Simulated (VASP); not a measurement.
**La3Mg: single point with LDA**

La3Mg:

```
La Mg
1.0
     5.13910    0.00000    0.00000
     0.00000    5.13910    0.00000
     0.00000    0.00000    5.13910
La Mg
3 1
Direct
  0.50085 0.49640 0.99897
  0.50332 0.99909 0.50009
  0.00364 0.50517 0.50021
  0.99514 0.99760 0.00564
```

```json
{
  "Program": "VASP 6.6.1",
  "Task": "single point",
  "Functional": "LDA",
  "Potentials or basis": "VASP PAW LDA potentials, release 64 (La, Mg)",
  "Cutoff": "600 eV",
  "k mesh": "3 × 3 × 3",
  "Occupations": "methfessel-paxton, width 0.05 eV",
  "Spin": "no spin polarisation"
}
```

```
Pressure               : -3.6 GPa
Largest force          : 0.101 eV/Å
Band gap on the k mesh : zero (an odd number of electrons rules out a gap without spin polarisation)
```

Forces in eV/Å, atoms in the order of the input:
```
La  -0.009  0.033  0.018
La  -0.043  0.014  0.022
La  -0.023 -0.079  0.020
Mg   0.075  0.032 -0.060
```

Levels at points of the mesh, in eV from the Fermi level:
```
           k point  band 15  band 16  band 17  band 18  band 19  band 20
(0.00, 0.00, 0.00)    -0.95    -0.95    -0.84    -0.84    -0.84     1.22
```

It took 100 s on 1 thread of Intel Xeon 8481C, on a shared host, peak memory 0.25 GiB.

Caveat: the k points lie up to 0.41 Å⁻¹ apart, too coarse for converged energies and pressures of a metal; spin-orbit coupling is left out, which moves the levels of the heavy elements.
